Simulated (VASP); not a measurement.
# EuSiHF (P1) in VASP: single point with PBE

Aim: the single point of EuSiHF with PBE.

All numbers are computed with VASP 6.6.1; they aren't measurements. Logs are shortened: lines on timing, memory, paths and dates and some standing lists are left out, and cuts for length are marked.

## Step 1: The cell of the first run

The typed cell holds 8 atoms: a = 3.996 Å, b = 3.958 Å, c = 8.760 Å, α = 89.53°, β = 89.80°, γ = 90.52°.

## Step 2: Single point, PBE, collinear spin, antiferromagnetic start

The input, INCAR:

```
  ALGO = Normal
  EDIFF = 1E-6
  ENCUT = 520
  GGA = PE
  ISIF = 2
  ISMEAR = -1
  ISPIN = 2
  LASPH = T
  LCHARG = F
  LMAXMIX = 6
  LORBIT = 11
  LREAL = F
  LWAVE = F
  MAGMOM = 0 0 7 -7 0 0 0 0
  NBANDS = 43
  NELM = 150
  PREC = Accurate
  SIGMA = 0.0524
```

The input, KPOINTS:

```
k-points
0
Gamma
  5 5 2
```

The input, POSCAR:

```
EuSiHF
1.0
    3.9957540000     -0.0180340000      0.0069410000
   -0.0180340000      3.9577100000      0.0162740000
    0.0151880000      0.0356100000      8.7600680000
Si Eu H F
2 2 2 2
Direct
    0.0236240000      0.4877520000      0.3292150000
    0.4819800000      0.9690300000      0.6707080000
    0.5186570000      0.0126690000      0.1140810000
    0.0155470000      0.5491560000      0.8574350000
    0.0181420000      0.9639510000      0.4941830000
    0.5372620000      0.5670160000      0.4985780000
    0.4849400000      0.4706770000      0.0230380000
    0.9987020000      0.0056060000      0.0161120000
```

Potentials or basis: VASP PAW PBE potentials, release 64 (Si, Eu, H, F).

The run is started by

```
$ cat potpaw_PBE.64/Si/POTCAR potpaw_PBE.64/Eu/POTCAR potpaw_PBE.64/H/POTCAR potpaw_PBE.64/F/POTCAR > POTCAR
$ mpirun -np 1 vasp_std > vasp.out
```

OUTCAR:

```text
EDIFF = 1E-6
   ENCUT = 520
   GGA = PE
   ISIF = 2
   ISMEAR = -1
   ISPIN = 2
   LASPH = T
   LORBIT = 11
   LREAL = F
   NELM = 150
   PREC = Accurate

 ion  position               nearest neighbor table
   1  0.024  0.488  0.329-   3 3.33   3 3.34
   2  0.482  0.969  0.671-   4 2.96   4 3.17
   3  0.519  0.013  0.114-   7 1.98   8 2.10   8 2.25   7 2.30   1 3.33   1 3.34   4 3.53   4 3.53

   4  0.016  0.549  0.857-   8 2.29   7 2.40   8 2.55   7 2.58   2 2.96   2 3.17   3 3.53   3 3.53

   5  0.018  0.964  0.494-
   6  0.537  0.567  0.499-
   7  0.485  0.471  0.023-   3 1.98   3 2.30   4 2.40   4 2.58
   8  0.999  0.006  0.016-   3 2.10   3 2.25   4 2.29   4 2.55

  LATTYP: Found a triclinic cell.
 ALAT       =     3.9958007247
 B/A-ratio  =     2.9726470041
 C/A-ratio  =     0.9904859673
 COS(alpha) =     0.0000727091
 COS(beta)  =     0.0090625468
 COS(gamma) =     0.6753472378

  Lattice vectors:

 A1 = (   3.9957540000,  -0.0180340000,   0.0069410000)
 A2 = (   8.0066960000,  -0.0004580000,   8.7739500000)
 A3 = (   0.0180340000,  -3.9577100000,  -0.0162740000)

Analysis of symmetry for initial positions (statically):
=====================================================================
 Subroutine PRICEL returns:
 Original cell was already a primitive cell.

 Routine SETGRP: Setting up the symmetry group for a
 triclinic supercell.

 Subroutine GETGRP returns: Found  1 space group operations
 (whereof  1 operations were pure point group operations)
 out of a pool of  2 trial point group operations.

The static configuration has the point symmetry C_1 .

Analysis of symmetry for dynamics (positions and initial velocities):
=====================================================================
 Subroutine PRICEL returns:
 Original cell was already a primitive cell.

 Routine SETGRP: Setting up the symmetry group for a
 triclinic supercell.

 Subroutine GETGRP returns: Found  1 space group operations
 (whereof  1 operations were pure point group operations)
 out of a pool of  2 trial point group operations.

The dynamic configuration has the point symmetry C_1 .

Analysis of structural, dynamic, and magnetic symmetry:
=====================================================================
 Subroutine PRICEL returns:
 Original cell was already a primitive cell.

 Routine SETGRP: Setting up the symmetry group for a
 triclinic supercell.
[... 163 lines left out ...]
  free energy    TOTEN  =       -48.87773797 eV

  energy without entropy =      -48.81567608  energy(sigma->0) =      -48.84670703

 E-fermi :   3.4959     XC(G=0):  -9.5730

 val. band max:        3.4847998006   @ k =  -0.2000   0.4000  -0.0000
 cond. band min:       3.4981327071   @ k =  -0.2000   0.2000  -0.0000
 fundamental gap:      0.0133329065
 Fermi energy:         3.4958736403

 spin component 1

 k-point     1 :       0.0000    0.0000    0.0000
  band No.  band energies     occupation
      1     -38.1642      1.00000
      2     -35.1150      1.00000
      3     -23.8873      1.00000
      4     -23.5928      1.00000
      5     -17.2769      1.00000
      6     -17.2228      1.00000
[... 1045 lines left out ...]
     40       7.7873      0.00000
     41       7.8136      0.00000

 [... further k-points ...]

 spin component 2

 k-point     1 :       0.0000    0.0000    0.0000
  band No.  band energies     occupation
      1     -38.1775      1.00000
      2     -35.2509      1.00000
      3     -23.7983      1.00000
      4     -23.5974      1.00000
      5     -16.9949      1.00000
      6     -16.9524      1.00000
[... 1045 lines left out ...]
     40       7.7545      0.00000
     41       7.8436      0.00000

 [... further k-points ...]

 [bands above 41 left out]

------------------------ aborting loop because EDIFF is reached ----------------------------------------

  FORCE on cell =-STRESS in cart. coord.  units (eV):
  Direction    XX          YY          ZZ          XY          YZ          ZX
  --------------------------------------------------------------------------------------
  -------------------------------------------------------------------------------------
  Total        6.5263756      8.9509642      2.2961046     -0.0171223     -3.9986703     -1.3072077
  in kB       75.4831451    103.5255963     26.5564236     -0.1980345    -46.2480595    -15.1189812
  external PRESSURE =      68.5217217 kB  Pullay stress =       0.0000000 kB

 VOLUME and BASIS-vectors are now :
 -----------------------------------------------------------------------------
  energy-cutoff  :      520.00
  volume of cell :      138.53
      direct lattice vectors                 reciprocal lattice vectors
     3.995754000 -0.018034000  0.006941000     0.250271574  0.001142210 -0.000438558
    -0.018034000  3.957710000  0.016274000     0.001142210  0.252680805 -0.001029137
     0.015188000  0.035610000  8.760068000    -0.000200423 -0.000470322  0.114156624

 POSITION                                       TOTAL-FORCE (eV/Angst)
 -----------------------------------------------------------------------------------
      0.09060      1.94168      2.89205        -0.265763      0.278810      1.844539
      1.91858      3.85033      5.89456         0.096179     -0.175121     -1.211389
      2.07393      0.04485      1.00316        -0.931111     -3.332046      5.600785
      0.06524      2.20365      7.52023        -0.519912     -1.229096     -2.532031
      0.06261      3.83231      4.34489         0.324229      0.004971     -0.303911
      2.14411      2.25215      4.38053         0.084426      0.458970      0.191593
      1.92956      1.85488      0.21284        -0.047029      3.643505     -2.328440
      3.99071      0.00475      0.14817         1.258981      0.350007     -1.261146
 -----------------------------------------------------------------------------------
    total drift:                               -0.000046      0.000048      0.000324

  FREE ENERGIE OF THE ION-ELECTRON SYSTEM (eV)
  ---------------------------------------------------
  free  energy   TOTEN  =       -48.8777379701 eV

  energy  without entropy=      -48.8156760841  energy(sigma->0) =      -48.84670703

 total charge

# of ion       s       p       d       f       tot
--------------------------------------------------
    1        0.875   0.627   0.000   0.000   1.503
    2        0.854   0.673   0.000   0.000   1.527
    3        2.050   5.814   0.500   6.638  15.002
    4        2.043   5.766   0.351   6.645  14.805
    5        0.379   0.006   0.000   0.000   0.385
    6        0.386   0.006   0.000   0.000   0.392
    7        1.752   4.428   0.000   0.000   6.180
    8        1.749   4.423   0.000   0.000   6.171
--------------------------------------------------
tot         10.087  21.744   0.851  13.283  45.965

 magnetization (x)

# of ion       s       p       d       f       tot
--------------------------------------------------
    1       -0.009  -0.109   0.000   0.000  -0.118
    2       -0.006  -0.086   0.000   0.000  -0.092
    3       -0.012  -0.113   0.053   6.484   6.413
    4        0.009   0.107  -0.094  -6.592  -6.570
    5        0.012  -0.001   0.000   0.000   0.011
    6        0.011  -0.001   0.000   0.000   0.011
    7       -0.002  -0.013   0.000   0.000  -0.015
    8       -0.002  -0.009   0.000   0.000  -0.011
--------------------------------------------------
tot          0.000  -0.223  -0.041  -0.108  -0.371
```

stdout:

```text
POSCAR found type information on POSCAR SiEuH F
 POSCAR found :  4 types and       8 ions
 scaLAPACK will be used
 LDA part: xc-table for (Slater+PW92), standard interpolation
 POSCAR, INCAR and KPOINTS ok, starting setup
 FFT: planning ... GRIDC
 FFT: planning ... GRID_SOFT
 FFT: planning ... GRID
 WAVECAR not read
 entering main loop
```

It took 18 min on 1 thread of Intel Xeon Platinum 8259CL at 2.50GHz (Skylake/Cascade Lake), shared host; peak memory 0.46 GiB.

Results:

| Quantity | Value |
| --- | --- |
| Free energy | -48.8777 eV |
| Pressure | 6.9 GPa |
| Largest force | 6.583 eV/Å |
| Net moment | -0.94 μB per cell |
| Site moments | Si -0.12, -0.09; Eu +6.41, -6.57; H +0.01; F -0.01 μB |
| Valence electrons inside the program's atomic spheres | Si 1.50, 1.53; Eu 15.00, 14.80; H 0.39; F 6.18, 6.17 |

Forces on the atoms (eV/Å):
```
Si  -0.266  0.279  1.845
Si   0.096 -0.175 -1.211
Eu  -0.931 -3.332  5.601
Eu  -0.520 -1.229 -2.532
H    0.324  0.005 -0.304
H    0.084  0.459  0.192
F   -0.047  3.644 -2.328
F    1.259  0.350 -1.261
```

Stress tensor (GPa, compression positive):
```
 7.55 -0.02 -1.51
-0.02 10.35 -4.62
-1.51 -4.62  2.66
```

Levels at points of the mesh, in eV from the Fermi level:
Spin up:
| k point | band 26 | band 27 | band 28 | band 29 | band 30 | band 31 |
| --- | --- | --- | --- | --- | --- | --- |
| (0.00, 0.00, 0.00) | -0.33 | -0.31 | 0.36 | 0.77 | 0.91 | 1.33 |
| (0.00, 0.00, 0.50) | -0.33 | -0.30 | 0.12 | 0.74 | 0.89 | 1.34 |
Spin down:
```csv
k point,band 27,band 28,band 29,band 30,band 31,band 32
"(0.00, 0.00, 0.00)",-0.38,-0.09,0.55,0.74,1.17,1.27
"(0.00, 0.00, 0.50)",-0.37,-0.29,0.54,0.76,1.15,1.18
```

Caveat: the stress differs along the axes, from 3 to 10 GPa; spin-orbit coupling is left out, which moves the levels of the heavy elements; semilocal functionals describe open f shells poorly, which spoils levels, moments and volumes; forces of over 1 eV/Å act on the atoms, so gaps and moduli don't describe the material at rest.
